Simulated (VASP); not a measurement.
# Al2Au (Fd-3m) in VASP: further runs

Runs on Al2Au. Level: PBE. Tasks: relaxation of cell and atoms, single point.

All numbers are computed with VASP 6.6.1; they aren't measurements. Logs are shortened: lines on timing, memory, paths and dates and some standing lists are left out, and cuts for length are marked.

## (1) The cell of the first run

The structure is cubic, space group Fd-3m (No. 227). The conventional cell has a = 11.091 Å, b = 11.091 Å, c = 11.091 Å, α = 90.00°, β = 90.00°, γ = 90.00°. Al (site symmetry -3m) has 2 Au at 2.40 Å within 3.2 Å. Within 3.2 Å of Au (site symmetry -43m) lie 4 Al at 2.40 Å.

## (2) Relaxation of cell and atoms, PBE

Contents of INCAR:

```
  PREC = Accurate
  ENCUT = 600
  EDIFF = 1E-6
  ISMEAR = 0
  SIGMA = 0.1
  LREAL = F
  LASPH = T
  NELM = 100
  ALGO = Fast
  ISIF = 3
  LWAVE = F
  LCHARG = F
  GGA = PE
  IBRION = 2
  NSW = 100
  EDIFFG = -0.01
```

Contents of KPOINTS:

```
Automatic mesh
0
Gamma
  6 6 6
```

Contents of POSCAR:

```
Al2Au
1.0
    0.0000000000      5.5453200427      5.5453200427
    5.5453200427      0.0000000000      5.5453200427
    5.5453200427      5.5453200427      0.0000000000
Al Au
4 2
Direct
    0.1250000000      0.1250000000      0.1250000000
    0.6250000000      0.1250000000      0.1250000000
    0.1250000000      0.1250000000      0.6250000000
    0.1250000000      0.6250000000      0.1250000000
    0.0000000000      0.0000000000      0.0000000000
    0.2500000000      0.2500000000      0.2500000000
```

Potentials or basis: VASP PAW PBE potentials, release 64 (Al, Au).

The run is started by

```console
cat potpaw_PBE.64/Al/POTCAR potpaw_PBE.64/Au/POTCAR > POTCAR
mpirun -np 1 vasp_std > vasp.out
```

OUTCAR:

```text
PREC = Accurate
   ENCUT = 600
   EDIFF = 1E-6
   ISMEAR = 0
   LREAL = F
   LASPH = T
   NELM = 100
   ISIF = 3
   GGA = PE
   IBRION = 2
   NSW = 100
   EDIFFG = -0.01

 ion  position               nearest neighbor table
   1  0.125  0.125  0.125-   5 2.40   6 2.40
   2  0.625  0.125  0.125-   5 2.40   6 2.40
   3  0.125  0.125  0.625-   5 2.40   6 2.40
   4  0.125  0.625  0.125-   5 2.40   6 2.40
   5  0.000  0.000  0.000-   1 2.40   2 2.40   3 2.40   4 2.40
   6  0.250  0.250  0.250-   1 2.40   2 2.40   3 2.40   4 2.40

  LATTYP: Found a face centered cubic cell.
 ALAT       =    11.0906400854

  Lattice vectors:

 A1 = (   0.0000000000,   5.5453200427,   5.5453200427)
 A2 = (   5.5453200427,   0.0000000000,   5.5453200427)
 A3 = (   5.5453200427,   5.5453200427,   0.0000000000)

Analysis of symmetry for initial positions (statically):
=====================================================================
 Subroutine PRICEL returns:
 Original cell was already a primitive cell.

 Routine SETGRP: Setting up the symmetry group for a
 face centered cubic supercell.

 Subroutine GETGRP returns: Found 48 space group operations
 (whereof 24 operations were pure point group operations)
 out of a pool of 48 trial point group operations.

The static configuration has the point symmetry T_d .
 The point group associated with its full space group is O_h .

Analysis of symmetry for dynamics (positions and initial velocities):
=====================================================================
 Subroutine PRICEL returns:
 Original cell was already a primitive cell.

 Routine SETGRP: Setting up the symmetry group for a
 face centered cubic supercell.

 Subroutine GETGRP returns: Found 48 space group operations
 (whereof 24 operations were pure point group operations)
 out of a pool of 48 trial point group operations.

The dynamic configuration has the point symmetry T_d .
 The point group associated with its full space group is O_h .

 Subroutine INISYM returns: Found 48 space group operations
 (whereof 24 operations are pure point group operations),
 and found     1 'primitive' translations

----------------------------------------------------------------------------------------

                                     Primitive cell

  volume of cell :     341.0436

  direct lattice vectors                    reciprocal lattice vectors
     0.000000000  5.545320043  5.545320043    -0.090166121  0.090166121  0.090166121
     5.545320043  0.000000000  5.545320043     0.090166121 -0.090166121  0.090166121
     5.545320043  5.545320043  0.000000000     0.090166121  0.090166121 -0.090166121

  length of vectors
     7.842266812  7.842266812  7.842266812     0.156172303  0.156172303  0.156172303

  position of ions in fractional coordinates (direct lattice)
     0.125000000  0.125000000  0.125000000
     0.625000000  0.125000000  0.125000000
     0.125000000  0.125000000  0.625000000
     0.125000000  0.625000000  0.125000000
     0.000000000  0.000000000  0.000000000
     0.250000000  0.250000000  0.250000000

  ion indices of the primitive-cell ions
   primitive index   ion index
                 1           1
                 2           2
                 3           3
                 4           4
                 5           5
                 6           6

[... 68 lines left out ...]
   ISIF   =      3    stress and relaxation
   ISYM   =      2    0-nonsym 1-usesym 2-fastsym
   POTIM  = 0.5000    time-step for ionic-motion
   TEBEG  =    0.0;   TEEND  =   0.0 temperature during run
   PSTRESS=    0.0 pullay stress
   NELECT =      34.0000    total number of electrons
   NUPDOWN=      -1.0000    fix difference up-down
   EMIN   =  10.00;   EMAX   =-10.00  energy-range for DOS
   EFERMI =   0.00;   METHOD = LEGACY
   ISMEAR =     0;   SIGMA  =   0.10  broadening in eV -4-tet -1-fermi 0-gaus
   EFERMI_NEDOS =   21; number of points for ismear=-14 and -15
   IALGO  =     68    algorithm
   IMIX   =      4    mixing-type and parameters
     AMIX     =   0.40;   BMIX     =  1.00
     AMIX_MAG =   1.60;   BMIX_MAG =  1.00
  volume/ion in A,a.u.               =      56.84       383.58
  Fermi-wavevector in a.u.,A,eV,Ry     =   0.759098  1.434487  7.840082  0.576230
  Thomas-Fermi vector in A             =   1.857817
   LORBIT       =      0    0 simple, 1 ext, 2 COOP (PROOUT), +10 PAW based schemes
   GGA     = PE    functional components
   LHFCALC =     F    Hartree Fock is set to
   AEXX    =    0.0000 exact exchange contribution
   IVDW    =     0    specifies the selected vdW correction
   LEPSILON=     F    determine dielectric tensor
   LRPA    =     F    only Hartree local field effects (RPA)
 conjugate gradient relaxation of ions
 non-spin polarized calculation
 RMM-DIIS sequential band-by-band and
 Gauss-broadening in eV      SIGMA  =   0.10
  energy-cutoff  :      600.00
  volume of cell :      341.04
 maximum number of plane-waves:     11414
 NGX is ok and might be reduce to    64

--------------------------------------- Ionic step        1  -------------------------------------------

 number of electron      34.0000003 magnetization

 Free energy of the ion-electron system (eV)
  ---------------------------------------------------
  ext. energy  EPLUGINS =         0.00000000
  ---------------------------------------------------
  free energy    TOTEN  =       -18.19863547 eV

  energy without entropy =      -18.17321051  energy(sigma->0) =      -18.18592299

------------------------ aborting loop because EDIFF is reached ----------------------------------------

  FORCE on cell =-STRESS in cart. coord.  units (eV):
  Direction    XX          YY          ZZ          XY          YZ          ZX
  --------------------------------------------------------------------------------------
  -------------------------------------------------------------------------------------
  Total        0.0671209      0.0671209      0.0671209      0.0000000      0.0000000     -0.0000000
  in kB        0.3153249      0.3153249      0.3153249      0.0000000      0.0000000     -0.0000000
  external PRESSURE =       0.3153249 kB  Pullay stress =       0.0000000 kB

 VOLUME and BASIS-vectors are now :
 -----------------------------------------------------------------------------
  energy-cutoff  :      600.00
  volume of cell :      341.04
      direct lattice vectors                 reciprocal lattice vectors
     0.000000000  5.545320043  5.545320043    -0.090166121  0.090166121  0.090166121
     5.545320043  0.000000000  5.545320043     0.090166121 -0.090166121  0.090166121
     5.545320043  5.545320043  0.000000000     0.090166121  0.090166121 -0.090166121

 POSITION                                       TOTAL-FORCE (eV/Angst)
 -----------------------------------------------------------------------------------
      1.38633      1.38633      1.38633        -0.000000      0.000000     -0.000000
      1.38633      4.15899      4.15899        -0.000000      0.000000     -0.000000
      4.15899      4.15899      1.38633        -0.000000      0.000000     -0.000000
      4.15899      1.38633      4.15899        -0.000000      0.000000     -0.000000
      0.00000      0.00000      0.00000        -0.000000     -0.000000     -0.000000
      2.77266      2.77266      2.77266         0.000000      0.000000      0.000000
 -----------------------------------------------------------------------------------
    total drift:                               -0.000000     -0.000000     -0.000000

  FREE ENERGIE OF THE ION-ELECTRON SYSTEM (eV)
  ---------------------------------------------------
  free  energy   TOTEN  =       -18.1986354711 eV

  energy  without entropy=      -18.1732105117  energy(sigma->0) =      -18.18592299

--------------------------------------- Ionic step        2  -------------------------------------------

 number of electron      34.0000003 magnetization

 Free energy of the ion-electron system (eV)
  ---------------------------------------------------
  ext. energy  EPLUGINS =         0.00000000
  ---------------------------------------------------
  free energy    TOTEN  =       -18.19868562 eV

  energy without entropy =      -18.17321998  energy(sigma->0) =      -18.18595280

 E-fermi :  -0.1755     XC(G=0):  -5.3529

 val. band max:       -0.2285203278   @ k =   0.5000   0.3333   0.1667
 cond. band min:      -0.1585655819   @ k =  -0.3333   0.3333   0.0000
 fundamental gap:      0.0699547460
 Fermi energy:        -0.1754856212

 k-point     1 :       0.0000    0.0000    0.0000
  band No.  band energies     occupation
      1      -7.4520      2.00000
      2      -6.3945      2.00000
      3      -6.3945      2.00000
      4      -6.3945      2.00000
      5      -5.7842      2.00000
      6      -5.7842      2.00000
[... 373 lines left out ...]
     20       1.5347      0.00000
     21       1.9737      0.00000

------------------------ aborting loop because EDIFF is reached ----------------------------------------

  FORCE on cell =-STRESS in cart. coord.  units (eV):
  Direction    XX          YY          ZZ          XY          YZ          ZX
  --------------------------------------------------------------------------------------
  -------------------------------------------------------------------------------------
  Total       -0.0060595     -0.0060595     -0.0060595      0.0000000      0.0000000     -0.0000000
  in kB       -0.0284206     -0.0284206     -0.0284206      0.0000000      0.0000000     -0.0000000
  external PRESSURE =      -0.0284206 kB  Pullay stress =       0.0000000 kB

 VOLUME and BASIS-vectors are now :
 -----------------------------------------------------------------------------
  energy-cutoff  :      600.00
  volume of cell :      341.60
      direct lattice vectors                 reciprocal lattice vectors
     0.000000000  5.548312749  5.548312749    -0.090117487  0.090117487  0.090117487
     5.548312749  0.000000000  5.548312749     0.090117487 -0.090117487  0.090117487
     5.548312749  5.548312749 -0.000000000     0.090117487  0.090117487 -0.090117487

 POSITION                                       TOTAL-FORCE (eV/Angst)
 -----------------------------------------------------------------------------------
      1.38708      1.38708      1.38708         0.000000     -0.000000     -0.000000
      1.38708      4.16123      4.16123         0.000000     -0.000000     -0.000000
      4.16123      4.16123      1.38708         0.000000     -0.000000     -0.000000
      4.16123      1.38708      4.16123         0.000000     -0.000000     -0.000000
     11.09663     11.09663     11.09663         0.000000     -0.000000      0.000000
      2.77416      2.77416      2.77416        -0.000000      0.000000     -0.000000
 -----------------------------------------------------------------------------------
    total drift:                               -0.000000     -0.000000     -0.000000

  FREE ENERGIE OF THE ION-ELECTRON SYSTEM (eV)
  ---------------------------------------------------
  free  energy   TOTEN  =       -18.1986856183 eV

  energy  without entropy=      -18.1732199846  energy(sigma->0) =      -18.18595280

 reached required accuracy - stopping structural energy minimisation
```

Wall time 8.7 min (1 thread of Intel Xeon 6975P-C (Granite Rapids), shared host); peak memory 0.62 GiB.

Results:

```
Free energy                           : -18.1987 eV
Relaxed volume                        : 56.93 Å³/atom
Relaxed cell                          : a = 7.846 Å, b = 7.846 Å, c = 7.846 Å, α = 60.00°, β = 60.00°, γ = 60.00°
Space group after relaxing (to 0.1 Å) : Fd-3m (No. 227)
Energy gained by relaxing             : 0.0 meV/atom
Ionic steps                           : 2
Pressure after relaxing               : 0.0 GPa
Band gap on the k mesh                : zero (bands 17 and 18 overlap by 1.18 eV)
```

Final structure:
```yaml
crystal:
  lattice:
    - [0.00000, 5.54831, 5.54831]
    - [5.54831, 0.00000, 5.54831]
    - [5.54831, 5.54831, 0.00000]
  atoms:
    - { symbol: Al, position: [0.12500, 0.12500, 0.12500] }
    - { symbol: Al, position: [0.62500, 0.12500, 0.12500] }
    - { symbol: Al, position: [0.12500, 0.12500, 0.62500] }
    - { symbol: Al, position: [0.12500, 0.62500, 0.12500] }
    - { symbol: Au, position: [0.00000, 0.00000, 0.00000] }
    - { symbol: Au, position: [0.25000, 0.25000, 0.25000] }
```

Caveat: spin-orbit coupling is left out, which moves the levels of the heavy elements.

## (3) Single point, PBE

This run uses another cell than the first one, of 20.96 Å³/atom.

Contents of INCAR:

```
SYSTEM = Al2Au
  PREC = Accurate
  ENCUT = 500
  EDIFF = 1E-6
  ISMEAR = 0
  SIGMA = 0.1
  LREAL = .FALSE.
  LASPH = .TRUE.
  NELM = 120
  ALGO = Normal
  ISIF = 2
  LWAVE = .FALSE.
  LCHARG = .FALSE.
  GGA = PE
  NBANDS = 26
  GGA_COMPAT = .FALSE.
```

Contents of KPOINTS:

```
regular mesh
0
G
  4 4 4
  0 0 0
```

Contents of POSCAR:

```
Al2Au
1.0
    0.0000000000      3.9767173758      3.9767173758
    3.9767173758      0.0000000000      3.9767173758
    3.9767173758      3.9767173758      0.0000000000
Al Au
4 2
Direct
    0.6250000000      0.6250000000      0.6250000000
    0.1250000000      0.6250000000      0.6250000000
    0.6250000000      0.6250000000      0.1250000000
    0.6250000000      0.1250000000      0.6250000000
    0.5000000000      0.5000000000      0.5000000000
    0.7500000000      0.7500000000      0.7500000000
```

Potentials or basis: VASP PAW PBE potentials, release 64 (Al, Au).

The run is started by

```console
cat potpaw_PBE.64/Al/POTCAR potpaw_PBE.64/Au/POTCAR > POTCAR
mpirun -np 1 vasp_std > vasp.out
```

It took 33 s on 1 thread of Intel Xeon 8481C, shared host; peak memory 0.25 GiB.

The run converged. Its results:

```
Free energy            : 33.1460 eV
Pressure               : 174.2 GPa
Band gap on the k mesh : zero (bands 17 and 18 overlap by 2.99 eV)
```

Levels at points of the mesh, in eV from the Fermi level:
```tsv
k point	band 14	band 15	band 16	band 17	band 18	band 19	band 20	band 21
(0.00, 0.00, 0.00)	-3.02	-3.02	-2.04	-2.04	-2.04	1.79	3.04	3.04
(0.50, 0.00, 0.00)	-3.97	-3.97	-1.01	-1.01	1.10	2.64	3.02	3.02
(0.50, 0.50, 0.00)	-4.88	-2.41	-2.41	0.96	0.96	3.42	3.42	3.99
```

Caveat: atoms lie so close that the PAW spheres overlap strongly, which falsifies energies and pressures; the cell stands under pressure; spin-orbit coupling is left out, which moves the levels of the heavy elements.

The gap in the log of VASP goes by the Fermi energy; the results here count the filled bands.